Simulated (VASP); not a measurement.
# SiO2 (P2_1) in VASP: further runs

The runs below take SiO2 through electric field gradients, with PBE.

All numbers are computed with VASP 6.6.1; they aren't measurements. Logs are shortened: lines on timing, memory, paths and dates and some standing lists are left out, and cuts for length are marked.

## Step 1: The cell of the first run

The structure is monoclinic, space group P2_1 (No. 4). Conventional cell: a = 4.931 Å, b = 8.180 Å, c = 5.005 Å, α = 90.00°, β = 118.37°, γ = 90.00°. Within 2.1 Å of Si (site symmetry 1) lie 4 O at 1.60 to 1.61 Å. Si (site symmetry 1) has 4 O at 1.60 to 1.62 Å within 2.1 Å. O (site symmetry 1) has 2 Si at 1.61 to 1.62 Å within 2.1 Å. Within 2.1 Å of O (site symmetry 1) lie 2 Si at 1.60 Å. Within 2.1 Å of O (site symmetry 1) lie 2 Si at 1.61 Å. O (site symmetry 1) has 2 Si at 1.61 Å within 2.1 Å.

## Step 2: Electric field gradients, PBE

The input, INCAR:

```
SYSTEM = SiO2
PREC = Accurate ; ENCUT = 520
EDIFF = 1E-8 ; ISMEAR = -1
SIGMA = 0.02 ; LREAL = .False.
LASPH = .True. ; NELM = 120
ALGO = Normal ; ISIF = 2
LWAVE = .False. ; LCHARG = .False.
GGA = PE ; LEFG = .True.
NBANDS = 44 ; GGA_COMPAT = .False.
```

The input, KPOINTS:

```
regular mesh
0
Gamma
  5 3 5
  0 0 0
```

The input, POSCAR:

```
SiO2
1.0
    4.9307837218      0.0000000000      0.0000000000
    0.0000000000      8.1797136600      0.0000000000
   -2.3780493166      0.0000000000      4.4040313598
Si O
4 8
Direct
    0.5814621400      0.9377826000      0.3494910100
    0.7457533400      0.5636597100      0.3062191000
    0.4185378600      0.4377826000      0.6505089900
    0.2542466600      0.0636597100      0.6937809000
    0.4511798800      0.9462661600      0.5902159400
    0.6507759400      0.7506889900      0.3094447000
    0.1091054500      0.5454151500      0.5340997100
    0.6775033200      0.5112863900      0.9694384900
    0.5488201200      0.4462661600      0.4097840600
    0.3492240600      0.2506889900      0.6905553000
    0.8908945500      0.0454151500      0.4659002900
    0.3224966800      0.0112863900      0.0305615100
```

Potentials or basis: VASP PAW PBE potentials, release 64 (Si, O).

On the command line:

```bash
$ cat potpaw_PBE.64/Si/POTCAR potpaw_PBE.64/O/POTCAR > POTCAR
$ mpirun -np 1 vasp_std > vasp.out
```

OUTCAR:

```text
SYSTEM = SiO2
   PREC = Accurate
   ENCUT = 520
   EDIFF = 1E-8
   ISMEAR = -1
   LREAL = .False.
   LASPH = .True.
   NELM = 120
   ISIF = 2
   GGA = PE

 ion  position               nearest neighbor table
   1  0.581  0.938  0.349-   6 1.60  11 1.61  12 1.61   5 1.61   4 3.05   4 3.07   4 3.10
   2  0.746  0.564  0.306-   6 1.60   7 1.61   8 1.61   9 1.62   3 3.05   3 3.07   3 3.10
   3  0.419  0.438  0.651-  10 1.60   7 1.61   8 1.61   9 1.61   2 3.05   2 3.07   2 3.10
   4  0.254  0.064  0.694-  10 1.60  11 1.61  12 1.61   5 1.62   1 3.05   1 3.07   1 3.10
   5  0.451  0.946  0.590-   1 1.61   4 1.62
   6  0.651  0.751  0.309-   1 1.60   2 1.60
   7  0.109  0.545  0.534-   2 1.61   3 1.61
   8  0.678  0.511  0.969-   2 1.61   3 1.61
   9  0.549  0.446  0.410-   3 1.61   2 1.62
  10  0.349  0.251  0.691-   3 1.60   4 1.60
  11  0.891  0.045  0.466-   4 1.61   1 1.61
  12  0.322  0.011  0.031-   4 1.61   1 1.61

  LATTYP: Found a simple monoclinic cell.
 ALAT       =     4.9307837218
 B/A-ratio  =     1.6589074114
 C/A-ratio  =     1.0150634870
 COS(beta)  =    -0.4751291734

  Lattice vectors:

 A1 = (   4.9307837218,   0.0000000000,   0.0000000000)
 A2 = (   0.0000000000,   8.1797136600,   0.0000000000)
 A3 = (  -2.3780493166,   0.0000000000,   4.4040313598)

Analysis of symmetry for initial positions (statically):
=====================================================================
 Subroutine PRICEL returns:
 Original cell was already a primitive cell.

 Routine SETGRP: Setting up the symmetry group for a
 simple monoclinic supercell.

 Subroutine GETGRP returns: Found  2 space group operations
 (whereof  1 operations were pure point group operations)
 out of a pool of  4 trial point group operations.

The static configuration has the point symmetry C_1 .
 The point group associated with its full space group is C_2 .

Analysis of symmetry for dynamics (positions and initial velocities):
=====================================================================
 Subroutine PRICEL returns:
 Original cell was already a primitive cell.

 Routine SETGRP: Setting up the symmetry group for a
 simple monoclinic supercell.

 Subroutine GETGRP returns: Found  2 space group operations
 (whereof  1 operations were pure point group operations)
 out of a pool of  4 trial point group operations.

The dynamic configuration has the point symmetry C_1 .
 The point group associated with its full space group is C_2 .

 Subroutine INISYM returns: Found  2 space group operations
 (whereof  1 operations are pure point group operations),
 and found     1 'primitive' translations

----------------------------------------------------------------------------------------

                                     Primitive cell

  volume of cell :     177.6251

  direct lattice vectors                    reciprocal lattice vectors
     4.930783722  0.000000000  0.000000000     0.202807516  0.000000000  0.109510182
     0.000000000  8.179713660  0.000000000     0.000000000  0.122253668  0.000000000
    -2.378049317  0.000000000  4.404031360     0.000000000  0.000000000  0.227064686

  length of vectors
     4.930783722  8.179713660  5.005058518     0.230485072  0.122253668  0.227064686

  position of ions in fractional coordinates (direct lattice)
     0.581462140  0.937782600  0.349491010
     0.745753340  0.563659710  0.306219100
     0.418537860  0.437782600  0.650508990
     0.254246660  0.063659710  0.693780900
     0.451179880  0.946266160  0.590215940
     0.650775940  0.750688990  0.309444700
     0.109105450  0.545415150  0.534099710
     0.677503320  0.511286390  0.969438490
     0.548820120  0.446266160  0.409784060
     0.349224060  0.250688990  0.690555300
     0.890894550  0.045415150  0.465900290
     0.322496680  0.011286390  0.030561510

  ion indices of the primitive-cell ions
   primitive index   ion index
                 1           1
                 2           2
[... 99 lines left out ...]
   IALGO  =     38    algorithm
   IMIX   =      4    mixing-type and parameters
     AMIX     =   0.40;   BMIX     =  1.00
     AMIX_MAG =   1.60;   BMIX_MAG =  1.00
  volume/ion in A,a.u.               =      14.80        99.89
  Fermi-wavevector in a.u.,A,eV,Ry     =   1.164930  2.201399 18.463963  1.357063
  Thomas-Fermi vector in A             =   2.301462
   LORBIT       =      0    0 simple, 1 ext, 2 COOP (PROOUT), +10 PAW based schemes
   GGA     = PE    functional components
   LHFCALC =     F    Hartree Fock is set to
   AEXX    =    0.0000 exact exchange contribution
   IVDW    =     0    specifies the selected vdW correction
   LEPSILON=     F    determine dielectric tensor
   LRPA    =     F    only Hartree local field effects (RPA)
 non-spin polarized calculation
  energy-cutoff  :      520.00
  volume of cell :      177.63
 maximum number of plane-waves:      4801
 NGX is ok and might be reduce to    40
   NGX = 19   NGY = 31   NGZ = 19

 number of electron      64.0000010 magnetization

 Free energy of the ion-electron system (eV)
  ---------------------------------------------------
  ext. energy  EPLUGINS =         0.00000000
  ---------------------------------------------------
  free energy    TOTEN  =       -94.84518069 eV

  energy without entropy =      -94.84518069  energy(sigma->0) =      -94.84518069

 E-fermi :   0.2962     XC(G=0):  -8.2258

 val. band max:       -0.1460573784   @ k =   0.0000   0.0000   0.0000
 cond. band min:       5.5876943937   @ k =   0.0000   0.0000   0.0000
 fundamental gap:      5.7337517721
 Fermi energy:         0.2961598767

 k-point     1 :       0.0000    0.0000    0.0000
  band No.  band energies     occupation
      1     -19.5441      2.00000
      2     -19.1088      2.00000
      3     -18.1316      2.00000
      4     -17.4823      2.00000
      5     -17.4540      2.00000
      6     -17.4535      2.00000
[... 1117 lines left out ...]
     43      10.8127      0.00000
     44      11.2555      0.00000

 [... further k-points ...]
[... 5 lines left out ...]
  --------------------------------------------------------------------------------------
  -------------------------------------------------------------------------------------
  Total        5.1551751      5.1271301      5.1638773      0.0000000      0.0000000     -0.0575727
  in kB       46.4996353     46.2466696     46.5781290      0.0000000      0.0000000     -0.5193053
  external PRESSURE =      46.4414779 kB  Pullay stress =       0.0000000 kB

 VOLUME and BASIS-vectors are now :
 -----------------------------------------------------------------------------
  energy-cutoff  :      520.00
  volume of cell :      177.63
      direct lattice vectors                 reciprocal lattice vectors
     4.930783722  0.000000000  0.000000000     0.202807516  0.000000000  0.109510182
     0.000000000  8.179713660  0.000000000     0.000000000  0.122253668  0.000000000
    -2.378049317  0.000000000  4.404031360     0.000000000  0.000000000  0.227064686

 POSITION                                       TOTAL-FORCE (eV/Angst)
 -----------------------------------------------------------------------------------
      2.03596      7.67079      1.53917         0.001353      0.001319      0.006383
      2.94894      4.61058      1.34860        -0.005069     -0.005305      0.012173
      0.51678      3.58094      2.86486        -0.001353      0.001319     -0.006383
     -0.39621      0.52072      3.05543         0.005069     -0.005305     -0.012173
      0.82111      7.74019      2.59933         0.012448     -0.246689      0.154860
      2.47296      6.14042      1.36280        -0.015661     -0.004959     -0.063552
     -0.73214      4.46134      2.35219         0.000334      0.212810      0.138285
      1.03525      4.18218      4.26944         0.265216      0.042824     -0.012904
      1.73163      3.65033      1.80470        -0.012448     -0.246689     -0.154860
      0.07977      2.05056      3.04123         0.015661     -0.004959      0.063552
      3.28487      0.37148      2.05184        -0.000334      0.212810     -0.138285
      1.51748      0.09232      0.13459        -0.265216      0.042824      0.012904
 -----------------------------------------------------------------------------------
    total drift:                               -0.000000     -0.000798      0.000000

  FREE ENERGIE OF THE ION-ELECTRON SYSTEM (eV)
  ---------------------------------------------------
  free  energy   TOTEN  =       -94.8451806904 eV

  energy  without entropy=      -94.8451806904  energy(sigma->0) =      -94.84518069

 Electric field gradients (V/A^2)
---------------------------------------------------------------------
 ion       V_xx      V_yy      V_zz      V_xy      V_xz      V_yz
---------------------------------------------------------------------
   1      -2.320     3.127    -0.807     2.009     0.357    -0.850
   2      -1.782     3.222    -1.440     1.660    -0.227    -0.684
   3      -2.320     3.127    -0.807    -2.009     0.357     0.850
   4      -1.782     3.222    -1.440    -1.660    -0.227     0.684
   5      36.515   -24.232   -12.283   -38.159   -55.029    13.549
   6     -37.651    83.791   -46.141   -40.022    -2.901     8.391
   7      40.271   -27.257   -13.014   -38.196    55.464   -16.191
   8     -35.115   -36.319    71.434     3.991     1.213    44.772
   9      36.515   -24.232   -12.283    38.159   -55.029   -13.549
  10     -37.651    83.791   -46.141    40.022    -2.901    -8.391
  11      40.271   -27.257   -13.014    38.196    55.464    16.191
  12     -35.115   -36.319    71.434    -3.991     1.213   -44.772
---------------------------------------------------------------------

 Electric field gradients after diagonalization (V/A^2)
 (convention: |V_zz| > |V_xx| > |V_yy|)
----------------------------------------------------------------------
 ion       V_xx      V_yy      V_zz     asymmetry (V_yy - V_xx)/ V_zz
----------------------------------------------------------------------
   1      -3.142    -0.750     3.892       0.614
   2      -2.283    -1.538     3.821       0.195
   3      -3.142    -0.750     3.892       0.614
   4      -2.283    -1.538     3.821       0.195
   5     -53.388   -33.020    86.409       0.236
   6     -49.699   -46.648    96.347       0.032
   7     -51.789   -37.767    89.556       0.157
   8     -53.116   -34.544    87.660       0.212
   9     -53.388   -33.020    86.409       0.236
  10     -49.699   -46.648    96.347       0.032
  11     -51.789   -37.767    89.556       0.157
  12     -53.116   -34.544    87.660       0.212
----------------------------------------------------------------------

           NMR quadrupolar parameters

 Cq : quadrupolar parameter    Cq=e*Q*V_zz/h
 eta: asymmetry parameters     (V_yy - V_xx)/ V_zz
 Q  : nuclear electric quadrupole moment in mb (millibarn)
----------------------------------------------------------------------
 ion       Cq(MHz)       eta       Q (mb)
----------------------------------------------------------------------
   1       0.009       0.614       1.000
   2       0.009       0.195       1.000
   3       0.009       0.614       1.000
   4       0.009       0.195       1.000
   5       0.209       0.236       1.000
   6       0.233       0.032       1.000
   7       0.217       0.157       1.000
   8       0.212       0.212       1.000
   9       0.209       0.236       1.000
  10       0.233       0.032       1.000
  11       0.217       0.157       1.000
  12       0.212       0.212       1.000
----------------------------------------------------------------------
```

Run time: 4.7 min. Hardware: 1 thread of Oxide Virtual Turin-like, shared host; peak memory 0.35 GiB.

What came out:

| Item | Value |
| --- | --- |
| Free energy | -94.8452 eV |
| Pressure | 4.6 GPa |
| Largest force | 0.292 eV/Å |
| Band gap on the k mesh | 5.73 eV |
| Largest electric field gradient by atom | Si +3.9, +3.8 (each value once); O +86.4, +96.3, +89.6, +87.7 (each value once) V/Å² |

Forces on the atoms (eV/Å):
```
Si   0.001  0.001  0.006
Si  -0.005 -0.005  0.012
Si  -0.001  0.001 -0.006
Si   0.005 -0.005 -0.012
O    0.012 -0.247  0.155
O   -0.016 -0.005 -0.064
O    0.000  0.213  0.138
O    0.265  0.043 -0.013
O   -0.012 -0.247 -0.155
O    0.016 -0.005  0.064
O    0.000  0.213 -0.138
O   -0.265  0.043  0.013
```

Levels at points of the mesh, in eV from the valence-band top:
```csv
k point,band 28,band 29,band 30,band 31,band 32,band 33,band 34,band 35,band 36,band 37
"(0.00, 0.00, 0.00)",-0.72,-0.58,-0.35,-0.14,0.00,5.73,8.06,8.70,9.12,9.17
```

Electric field gradients, principal values (V/Å²):
| atom | least | middle | greatest (by size) |
| --- | --- | --- | --- |
| 1 Si | -0.750 | -3.142 | 3.892 |
| 2 Si | -1.538 | -2.283 | 3.821 |
| 3 Si | -0.750 | -3.142 | 3.892 |
| 4 Si | -1.538 | -2.283 | 3.821 |
| 5 O | -33.020 | -53.388 | 86.409 |
| 6 O | -46.648 | -49.699 | 96.347 |
| 7 O | -37.767 | -51.789 | 89.556 |
| 8 O | -34.544 | -53.116 | 87.660 |
| 9 O | -33.020 | -53.388 | 86.409 |
| 10 O | -46.648 | -49.699 | 96.347 |
| 11 O | -37.767 | -51.789 | 89.556 |
| 12 O | -34.544 | -53.116 | 87.660 |

Caveat: the cell stands under pressure; without QUAD_EFG the Cq values of the log hold for a quadrupole moment of 1 mb, not for the nuclei. A k mesh can miss the band edges.

(Continued in part 2 of 2.)
